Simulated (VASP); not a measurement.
Runs of VASP 6.6.1 on MgO2. The structure is that of space group R-3m (No. 166), or close to it. The cells are those of the table. 

```csv
potentials or basis,cell,cutoff (eV),gap on the mesh (eV),pressure (GPa),largest force (eV/Å)
"VASP PAW PBE potentials, release 64 (Mg, O)","a = 4.048 Å, angles 46.7°, 3 atoms",520,1.63,-9.7,0.79
"VASP PAW PBE potentials, release 64 (Mg, O)","a = 4.027 Å, angles 48.5°, 3 atoms",520,(b),-12.0,0.19
"VASP PAW PBE potentials, release 64 (Mg, O)","a = 3.922 Å, angles 49.1°, 3 atoms",520,2.55,-5.0,0.50
"VASP PAW PBE potentials, release 64 (Mg, O)","a = 3.935 Å, angles 49.7°, 3 atoms",520,2.56,-7.4,0.66
"VASP PAW PBE potentials, release 64 (Mg_sv, O)","a = 3.883 Å, angles 47.3°, 3 atoms",840,2.44,(c),0.19
"VASP PAW PBE potentials, release 64 (Mg, O)","a = 4.061 Å, angles 47.3°, 3 atoms",520,1.67,-11.9,0.64
"VASP PAW PBE potentials, release 64 (Mg, O)","a = 3.890 Å, angles 50.3°, 3 atoms",520,2.81,(a),1.20
"VASP PAW PBE potentials, release 64 (Mg, O)","a = 3.981 Å, angles 49.1°, 3 atoms",520,2.26,-9.8,0.20
```

Alike in all rows: task single point; level PBEsol; no spin polarisation; k mesh 12 × 12 × 12; smearing gaussian 0.05 eV.

Problem. Fill in the values left out.

Solution. (a) -4.7; (b) 1.98; (c) 5.4.

Caveats: the PAW data sets were made with another functional, which shifts forces and pressure a little; the cell stands under tension (at least some runs); the stress differs along the axes, from -20 to -5 GPa (at least some runs); the stress differs along the axes, from -8 to 1 GPa (at least some runs); the stress differs along the axes, from -11 to 0 GPa (at least some runs); the cell stands under pressure (at least some runs); the stress differs along the axes, from -19 to -8 GPa (at least some runs).

A k mesh can miss the band edges.

The runs don't all hold the same shells in valence.

Time and hardware: 8 timed runs behind this (PBEsol single point; inputs of 3 atoms) needed 71 s to 4.4 min of wall time each (median 91 s), on one MPI rank of Intel Xeon Platinum 8259CL (Skylake/Cascade Lake) or Intel Xeon Platinum 8488C (Sapphire Rapids). Launch command: `mpirun -np 1 vasp_std > vasp.out`. The hosts were shared with other jobs.
